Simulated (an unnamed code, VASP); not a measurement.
# Two plane-wave programs on HfO2

File POSCAR:

```
HfO2
1.0
    0.0000000000      2.5575000000      2.5575000000
    2.5575000000      0.0000000000      2.5575000000
    2.5575000000      2.5575000000      0.0000000000
Hf O
1 2
Direct
    0.0000000000      0.0000000000      0.0000000000
    0.7500000000      0.7500000000      0.7500000000
    0.2500000000      0.2500000000      0.2500000000
```

The input INCAR.step1:

```
SYSTEM = HfO2
PREC = Accurate ; ENCUT = 520
EDIFF = 1E-5 ; ISMEAR = -1
SIGMA = 0.05 ; LREAL = .False.
LASPH = .True. ; NELM = 60
ALGO = Normal ; ISIF = 2
LWAVE = .True. ; LCHARG = .False.
GGA = PE ; NBANDS = 18
```

Contents of INCAR.step2:

```
SYSTEM = HfO2
PREC = Accurate ; ENCUT = 520
EDIFF = 1E-7 ; ISMEAR = -1
SIGMA = 0.05 ; LREAL = .False.
LASPH = .True. ; NELM = 60
ALGO = Normal ; ISIF = 2
LWAVE = .False. ; LCHARG = .False.
GGA = PS ; LHFCALC = .True.
AEXX = 0.25 ; PRECFOCK = Normal
ISTART = 1 ; NBANDS = 18
```

KPOINTS

```
regular mesh
0
Gamma
  5 5 5
  0 0 0
```

The input input.yaml:

```yaml
crystal:
  lattice:
    - [0.0, 2.5575, 2.5575]
    - [2.5575, 0.0, 2.5575]
    - [2.5575, 2.5575, 0.0]
  atoms:
    - { symbol: Hf, position: [0.0, 0.0, 0.0] }
    - { symbol: O, position: [0.75, 0.75, 0.75] }
    - { symbol: O, position: [0.25, 0.25, 0.25] }
hamiltonian:
  xc: { exchange: pbesol, correlation: pbesol, exx: { coeff: 0.25 } }
  pseudopotentials: { kind: paw }
kpoints:
  mp_grid: { grid: [5, 5, 5] }
  band_path:
    path:
      - [[0.0, 0.0, 0.0], [0.5, 0.0, 0.5], [0.5, 0.25, 0.75], [0.375, 0.375, 0.75], [0.0, 0.0, 0.0], [0.5, 0.5, 0.5], [0.625, 0.25, 0.625], [0.5, 0.25, 0.75], [0.5, 0.5, 0.5], [0.375, 0.375, 0.75]]
      - [[0.625, 0.25, 0.625], [0.5, 0.0, 0.5]]
    npoints: 4
scf:
  occupations: { method: fermi_dirac, width: 0.05 }
  n_extra_bands: 7
output:
  forces: true
  stress: true
  eigenvalues: true
  fatbands: false
```

Alike in both runs: functional PBEsol-based global hybrid with a share of 0.25 of exact exchange; k mesh 5 × 5 × 5; occupations fermi-dirac, width 0.05 eV; no spin polarisation.

|  | VASP | unnamed code |
| --- | --- | --- |
| version | VASP 6.6.1 | unnamed code |
| potentials or method | VASP PAW PBE potentials, release 64 (Hf_pv, O) | unnamed-code PAW |
| plane-wave cutoff (eV) | 520 | 420 |
| valence electrons in the cell | 22 | 38 |
| task | single point | band structure |

```tsv
	VASP	unnamed code	unnamed code less VASP
gap on the k mesh at the Fermi level (eV)	6.27	6.35	+0.071
pressure (GPa)	-18.7	-14.2	+4.47
```

VASP's potentials were made for PBE, not for PBEsol-based global hybrid. VASP's potentials hold 22 valence electrons a cell and the unnamed code's 38, so a difference there can come from the potentials and not from the codes.

The k mesh is coarse, so the values compare programs but aren't converged. Spin-orbit coupling is off throughout.

Run times:

|  | VASP | unnamed code |
| --- | --- | --- |
| wall time | not given | 219 s |
| run on | 1 core | 2 threads |
| processor | Intel Xeon 6975P-C (Granite Rapids) | Intel Xeon Platinum 8259CL (Skylake/Cascade Lake) |
| launch command | `mpirun -np 1 vasp_std > vasp.out` | `dft run input.yaml --threads 2 --pin off --max-ram 5632MiB --backend cpu --events-out ev --progress --plain --runs-dir out` |

Each run was timed once on a shared host, so it is rough. A time includes anything else that the run computed. The unnamed code was a development build.
